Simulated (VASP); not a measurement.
# SnS2 (P-3m1) in VASP: notebook

The runs below take SnS2 through single point, with PBE, PBEsol.

Everything below comes from runs of VASP 6.6.1. Logs are shortened: lines on timing, memory, paths and dates and some standing lists are left out, and cuts for length are marked.

### Step 1. The cell of the first run

The structure is trigonal, space group P-3m1 (No. 164). The conventional cell has a = 3.639 Å, b = 3.639 Å, c = 5.868 Å, α = 90.00°, β = 90.00°, γ = 120.00°. Sn (site symmetry -3m) has 6 S at 2.56 Å within 3.4 Å. Within 3.4 Å of S (site symmetry 3m) lie 3 Sn at 2.56 Å.

### Step 2. Single point, PBE

The input, INCAR:

```
ALGO = Normal
EDIFF = 1E-6
ENCUT = 500
GGA = PE
GGA_COMPAT = F
ISIF = 2
ISMEAR = -1
LASPH = T
LCHARG = F
LREAL = F
LWAVE = F
NBANDS = 20
NELM = 120
PREC = Accurate
SIGMA = 0.15
```

The input, KPOINTS:

```
k-points
0
Gamma
  8 8 5
```

The input, POSCAR:

```
SnS2
1.0
    3.6390000000      0.0000000000      0.0000000000
   -1.8195000000      3.1514664444      0.0000000000
    0.0000000000      0.0000000000      5.8680000000
Sn S
1 2
Direct
    0.0000000000      0.0000000000      0.0000000000
    0.6666666667      0.3333333333      0.7500000000
    0.3333333333      0.6666666667      0.2500000000
```

Potentials or basis: VASP PAW PBE potentials, release 64 (Sn_d, S).

Command:

```console
$ cat potpaw_PBE.64/Sn_d/POTCAR potpaw_PBE.64/S/POTCAR > POTCAR
$ mpirun -np 1 vasp_std > vasp.out
```

OUTCAR:

```text
EDIFF = 1E-6
   ENCUT = 500
   GGA = PE
   ISIF = 2
   ISMEAR = -1
   LASPH = T
   LREAL = F
   NELM = 120
   PREC = Accurate

 ion  position               nearest neighbor table
   1  0.000  0.000  0.000-   2 2.56   3 2.56   2 2.56   3 2.56   2 2.56   3 2.56
   2  0.667  0.333  0.750-   1 2.56   1 2.56   1 2.56
   3  0.333  0.667  0.250-   1 2.56   1 2.56   1 2.56

  LATTYP: Found a hexagonal cell.
 ALAT       =     3.6390000000
 C/A-ratio  =     1.6125309151

  Lattice vectors:

 A1 = (   3.6390000000,   0.0000000000,   0.0000000000)
 A2 = (  -1.8195000000,   3.1514664444,   0.0000000000)
 A3 = (   0.0000000000,   0.0000000000,   5.8680000000)

Analysis of symmetry for initial positions (statically):
=====================================================================
 Subroutine PRICEL returns:
 Original cell was already a primitive cell.

 Routine SETGRP: Setting up the symmetry group for a
 hexagonal supercell.

 Subroutine GETGRP returns: Found 12 space group operations
 (whereof 12 operations were pure point group operations)
 out of a pool of 24 trial point group operations.

The static configuration has the point symmetry D_3d.

Analysis of symmetry for dynamics (positions and initial velocities):
=====================================================================
 Subroutine PRICEL returns:
 Original cell was already a primitive cell.

 Routine SETGRP: Setting up the symmetry group for a
 hexagonal supercell.

 Subroutine GETGRP returns: Found 12 space group operations
 (whereof 12 operations were pure point group operations)
 out of a pool of 24 trial point group operations.

The dynamic configuration has the point symmetry D_3d.

 Subroutine INISYM returns: Found 12 space group operations
 (whereof 12 operations are pure point group operations),
 and found     1 'primitive' translations

----------------------------------------------------------------------------------------

                                     Primitive cell

  volume of cell :      67.2953

  direct lattice vectors                    reciprocal lattice vectors
     3.639000000  0.000000000  0.000000000     0.274800769  0.158656298  0.000000000
    -1.819500000  3.151466444  0.000000000     0.000000000  0.317312596  0.000000000
     0.000000000  0.000000000  5.868000000     0.000000000  0.000000000  0.170415815

  length of vectors
     3.639000000  3.639000000  5.868000000     0.317312596  0.317312596  0.170415815

  position of ions in fractional coordinates (direct lattice)
     0.000000000  0.000000000  0.000000000
     0.666666667  0.333333333  0.750000000
     0.333333333  0.666666667  0.250000000

  ion indices of the primitive-cell ions
   primitive index   ion index
                 1           1
                 2           2
                 3           3

----------------------------------------------------------------------------------------

 KPOINTS: k-points

Automatic generation of k-mesh.
 Grid dimensions read from file:
 generate k-points for:    8    8    5

 Generating k-lattice:

  Cartesian coordinates                     Fractional coordinates (reciprocal lattice)
     0.034350096  0.019832037  0.000000000     0.125000000  0.000000000  0.000000000
     0.000000000  0.039664075  0.000000000     0.000000000  0.125000000  0.000000000
     0.000000000  0.000000000  0.034083163     0.000000000  0.000000000  0.200000000

  Length of vectors
     0.039664075  0.039664075  0.034083163

  Shift w.r.t. Gamma in fractional coordinates (k-lattice)
     0.000000000  0.000000000  0.000000000

 Subroutine IBZKPT returns following result:
 ===========================================

 Found     40 irreducible k-points:

 Following reciprocal coordinates:
            Coordinates               Weight
  0.000000  0.000000  0.000000      1.000000
  0.125000  0.000000  0.000000      6.000000
  0.250000  0.000000  0.000000      6.000000
  0.375000  0.000000  0.000000      6.000000
  0.500000  0.000000  0.000000      3.000000
  0.125000  0.125000  0.000000      6.000000
[... 16 lines left out ...]
 -0.125000  0.500000  0.200000     12.000000
  0.250000  0.250000  0.200000     12.000000
 [... further k-points ...]
   k-points           NKPTS =     40   k-points in BZ     NKDIM =     40   number of bands    NBANDS=     20
   number of dos      NEDOS =    301   number of ions     NIONS =      3
   total plane-waves  NPLWV =  37632
   dimension x,y,z NGX =    28 NGY =   28 NGZ =   48
   dimension x,y,z NGXF=    56 NGYF=   56 NGZF=   96
   ions per type =               1   2
   NGX,Y,Z   is equivalent  to a cutoff of  12.79, 12.79, 13.60 a.u.
   NGXF,Y,Z  is equivalent  to a cutoff of  25.58, 25.58, 27.20 a.u.
 SYSTEM =  unknown system
   PREC   = accura    normal or accurate (medium, high low for compatibility)
   ISTART =      0    job   : 0-new  1-cont  2-samecut
   ICHARG =      2    charge: 1-file 2-atom 10-const
   ISPIN  =      1    spin polarized calculation?
   LNONCOLLINEAR =      F non collinear calculations
   LSORBIT =      F    spin-orbit coupling
   LASPH  =      T    aspherical Exc in radial PAW
   ENCUT  =  500.0 eV  36.75 Ry    6.06 a.u.   6.63  6.63 10.70*2*pi/ulx,y,z
   NELM   =    120;   NELMIN=  2; NELMDL= -5     # of ELM steps
   EDIFF  = 0.1E-05   stopping-criterion for ELM
   LREAL  =      F    real-space projection
   EDIFFG = 0.1E-04   stopping-criterion for IOM
   NSW    =      0    number of steps for IOM
   IBRION =     -1    ionic relax: 0-MD 1-quasi-New 2-CG
   NFREE  =      0    steps in history (QN), initial steepest desc. (CG)
   ISIF   =      2    stress and relaxation
   ISYM   =      2    0-nonsym 1-usesym 2-fastsym
   POTIM  = 0.5000    time-step for ionic-motion
   TEBEG  =    0.0;   TEEND  =   0.0 temperature during run
   PSTRESS=    0.0 pullay stress
   NELECT =      26.0000    total number of electrons
   NUPDOWN=      -1.0000    fix difference up-down
   EMIN   =  10.00;   EMAX   =-10.00  energy-range for DOS
   EFERMI =   0.00;   METHOD = LEGACY
   ISMEAR =    -1;   SIGMA  =   0.15  broadening in eV -4-tet -1-fermi 0-gaus
   EFERMI_NEDOS =   21; number of points for ismear=-14 and -15
   IALGO  =     38    algorithm
   IMIX   =      4    mixing-type and parameters
     AMIX     =   0.40;   BMIX     =  1.00
     AMIX_MAG =   1.60;   BMIX_MAG =  1.00
  volume/ion in A,a.u.               =      22.43       151.38
  Fermi-wavevector in a.u.,A,eV,Ry     =   1.192352  2.253218 19.343434  1.421702
  Thomas-Fermi vector in A             =   2.328392
   LORBIT       =      0    0 simple, 1 ext, 2 COOP (PROOUT), +10 PAW based schemes
   GGA     = PE    functional components
   LHFCALC =     F    Hartree Fock is set to
   AEXX    =    0.0000 exact exchange contribution
   IVDW    =     0    specifies the selected vdW correction
   LEPSILON=     F    determine dielectric tensor
   LRPA    =     F    only Hartree local field effects (RPA)
 non-spin polarized calculation
  energy-cutoff  :      500.00
  volume of cell :       67.30
 maximum number of plane-waves:      1737
 NGX is ok and might be reduce to    28
   NGX = 13   NGY = 13   NGZ = 21

 number of electron      26.0000007 magnetization

 Free energy of the ion-electron system (eV)
  ---------------------------------------------------
  ext. energy  EPLUGINS =         0.00000000
  ---------------------------------------------------
  free energy    TOTEN  =       -13.13909679 eV

  energy without entropy =      -13.13615462  energy(sigma->0) =      -13.13762571

 E-fermi :   5.6210     XC(G=0):  -9.6617

 val. band max:        4.7943263014   @ k =   0.0000   0.0000   0.0000
 cond. band min:       6.2702673114   @ k =   0.5000   0.0000   0.4000
 fundamental gap:      1.4759410100
 Fermi energy:         5.6210233185

 k-point     1 :       0.0000    0.0000    0.0000
  band No.  band energies     occupation
      1     -16.1448      2.00000
      2     -16.1448      2.00000
      3     -16.1003      2.00000
      4     -16.0719      2.00000
      5     -16.0719      2.00000
      6      -9.0634      2.00000
[... 12 lines left out ...]
     19      14.3542      0.00000
     20      14.3542      0.00000

 k-point     2 :       0.1250    0.0000    0.0000
  band No.  band energies     occupation
      1     -16.1550      2.00000
      2     -16.1355      2.00000
      3     -16.0931      2.00000
      4     -16.0780      2.00000
      5     -16.0710      2.00000
      6      -8.8868      2.00000
[... 12 lines left out ...]
     19      14.0007      0.00000
     20      14.5219      0.00000

 k-point     3 :       0.2500    0.0000    0.0000
  band No.  band energies     occupation
      1     -16.1835      2.00000
      2     -16.1185      2.00000
      3     -16.0951      2.00000
      4     -16.0695      2.00000
      5     -16.0632      2.00000
      6      -8.3787      2.00000
[... 12 lines left out ...]
     19      13.5856      0.00000
     20      15.0638      0.00000

 k-point     4 :       0.3750    0.0000    0.0000
  band No.  band energies     occupation
      1     -16.2143      2.00000
      2     -16.1116      2.00000
      3     -16.1070      2.00000
      4     -16.0488      2.00000
      5     -16.0452      2.00000
      6      -7.6436      2.00000
[... 12 lines left out ...]
     19      14.6102      0.00000
     20      15.4451      0.00000

 k-point     5 :       0.5000    0.0000    0.0000
  band No.  band energies     occupation
      1     -16.2274      2.00000
      2     -16.1117      2.00000
      3     -16.1109      2.00000
      4     -16.0402      2.00000
      5     -16.0354      2.00000
      6      -7.1213      2.00000
[... 12 lines left out ...]
     19      15.2728      0.00000
     20      15.8643      0.00000

 k-point     6 :       0.1250    0.1250    0.0000
  band No.  band energies     occupation
      1     -16.1703      2.00000
      2     -16.1278      2.00000
      3     -16.0863      2.00000
      4     -16.0824      2.00000
      5     -16.0641      2.00000
      6      -8.5433      2.00000
[... 12 lines left out ...]
     19      13.0188      0.00000
     20      15.0498      0.00000

 k-point     7 :       0.2500    0.1250    0.0000
  band No.  band energies     occupation
      1     -16.1945      2.00000
      2     -16.1224      2.00000
      3     -16.0964      2.00000
      4     -16.0691      2.00000
      5     -16.0459      2.00000
      6      -7.9099      2.00000
[... 12 lines left out ...]
     19      13.0327      0.00000
     20      15.4540      0.00000
[... 277 lines left out ...]
 k-point    20 :       0.2500    0.1250    0.2000
  band No.  band energies     occupation
      1     -16.1946      2.00000
      2     -16.1224      2.00000
      3     -16.0964      2.00000
      4     -16.0691      2.00000
      5     -16.0459      2.00000
      6      -7.8629      2.00000
[... 12 lines left out ...]
     19      13.4752      0.00000
     20      15.2255      0.00000

 k-point    21 :      -0.1250    0.3750    0.2000
  band No.  band energies     occupation
      1     -16.1946      2.00000
      2     -16.1224      2.00000
      3     -16.0965      2.00000
      4     -16.0690      2.00000
      5     -16.0459      2.00000
      6      -7.8615      2.00000
[... 12 lines left out ...]
     19      12.9882      0.00000
     20      15.0265      0.00000

 k-point    22 :       0.3750    0.1250    0.2000
  band No.  band energies     occupation
      1     -16.2133      2.00000
      2     -16.1217      2.00000
      3     -16.1036      2.00000
      4     -16.0494      2.00000
      5     -16.0385      2.00000
      6      -7.1547      2.00000
[... 12 lines left out ...]
     19      14.7145      0.00000
     20      16.1107      0.00000

 k-point    23 :      -0.1250    0.5000    0.2000
  band No.  band energies     occupation
      1     -16.2133      2.00000
      2     -16.1217      2.00000
      3     -16.1036      2.00000
      4     -16.0494      2.00000
      5     -16.0385      2.00000
      6      -7.1543      2.00000
[... 12 lines left out ...]
     19      14.5986      0.00000
     20      15.4092      0.00000

 k-point    24 :       0.2500    0.2500    0.2000
  band No.  band energies     occupation
      1     -16.1934      2.00000
      2     -16.1383      2.00000
      3     -16.0889      2.00000
      4     -16.0681      2.00000
      5     -16.0387      2.00000
      6      -7.2088      2.00000
[... 12 lines left out ...]
     19      12.7894      0.00000
     20      15.1208      0.00000

 [... further k-points ...]

------------------------ aborting loop because EDIFF is reached ----------------------------------------

  FORCE on cell =-STRESS in cart. coord.  units (eV):
  Direction    XX          YY          ZZ          XY          YZ          ZX
  --------------------------------------------------------------------------------------
  -------------------------------------------------------------------------------------
  Total        1.8078578      1.8078578      1.6633210      0.0000000     -0.0000000     -0.0000000
  in kB       43.0417583     43.0417583     39.6006030      0.0000000     -0.0000000     -0.0000000
  external PRESSURE =      41.8947065 kB  Pullay stress =       0.0000000 kB

 VOLUME and BASIS-vectors are now :
 -----------------------------------------------------------------------------
  energy-cutoff  :      500.00
  volume of cell :       67.30
      direct lattice vectors                 reciprocal lattice vectors
     3.639000000  0.000000000  0.000000000     0.274800769  0.158656298  0.000000000
    -1.819500000  3.151466444  0.000000000     0.000000000  0.317312596  0.000000000
     0.000000000  0.000000000  5.868000000     0.000000000  0.000000000  0.170415815

 POSITION                                       TOTAL-FORCE (eV/Angst)
 -----------------------------------------------------------------------------------
      0.00000      0.00000      0.00000         0.000000      0.000000      0.000000
      1.81950      1.05049      4.40100         0.000000      0.000000     -0.242325
     -0.00000      2.10098      1.46700        -0.000000     -0.000000      0.242325
 -----------------------------------------------------------------------------------
    total drift:                               -0.000000     -0.000000     -0.000000

  FREE ENERGIE OF THE ION-ELECTRON SYSTEM (eV)
  ---------------------------------------------------
  free  energy   TOTEN  =       -13.1390967943 eV

  energy  without entropy=      -13.1361546184  energy(sigma->0) =      -13.13762571
```

Wall time 59 s (1 thread of Intel Xeon 8259CL, shared host); peak memory 0.21 GiB.

Results:

```
Free energy            : -13.1391 eV
Pressure               : 4.2 GPa
Largest force          : 0.242 eV/Å
Band gap on the k mesh : 1.48 eV (least direct gap 1.95 eV)
```

Forces in eV/Å, atoms in the order of the input:
```
Sn   0.000  0.000  0.000
S    0.000  0.000 -0.242
S    0.000  0.000  0.242
```

Caveat: the cell stands under pressure; spin-orbit coupling is left out, which moves the levels of the heavy elements; an odd mesh through Γ misses points on the zone boundary, where band edges can lie; this functional lacks dispersion, which binds the layers, so the pressure and a relaxed spacing across them are unreliable.

### Step 3. Single point, PBEsol

This run uses another cell than the first one, of 23.32 Å³/atom.

The input, INCAR:

```
  PREC = Accurate
  ENCUT = 500
  EDIFF = 1E-6
  ISMEAR = 1
  SIGMA = 0.15
  LREAL = F
  LASPH = T
  NELM = 120
  ALGO = Normal
  ISIF = 2
  LWAVE = F
  LCHARG = F
  GGA = PS
  NBANDS = 20
  GGA_COMPAT = F
```

The input, KPOINTS:

```
Automatic mesh
0
Gamma
  8 8 5
```

The input, POSCAR:

```
SnS2
1.0
    3.6509187176      0.0000000000      0.0000000000
   -1.8254593588      3.1617883566      0.0000000000
    0.0000000000      0.0000000000      6.0597789089
Sn S
1 2
Direct
    0.0000000000      0.0000000000      0.0000000000
    0.6666666667      0.3333333333      0.7567288773
    0.3333333333      0.6666666667      0.2432711227
```

Potentials or basis: VASP PAW PBE potentials, release 64 (Sn_d, S).

Command:

```console
$ cat potpaw_PBE.64/Sn_d/POTCAR potpaw_PBE.64/S/POTCAR > POTCAR
$ mpirun -np 1 vasp_std > vasp.out
```

Run time: 57 s. Hardware: 1 thread of Intel Xeon 8259CL, shared host; peak memory 0.21 GiB.

Results (log left out):

* Free energy: -14.2696 eV
* Pressure: -0.1 GPa
* Band gap on the k mesh: 1.45 eV (least direct gap 1.82 eV)

Levels at points of the mesh, in eV from the valence-band top:
```csv
k point,band 11,band 12,band 13,band 14,band 15,band 16
"(0.00, 0.00, 0.00)",-0.21,-0.21,-0.05,1.98,3.66,5.45
"(0.50, 0.00, 0.00)",-2.41,-0.85,-0.21,1.69,4.49,6.01
```

Caveat: the PAW data sets were made with another functional, which shifts forces and pressure a little; spin-orbit coupling is left out, which moves the levels of the heavy elements; an odd mesh through Γ misses points on the zone boundary, where band edges can lie; this functional lacks dispersion, which binds the layers, so the pressure and a relaxed spacing across them are unreliable.
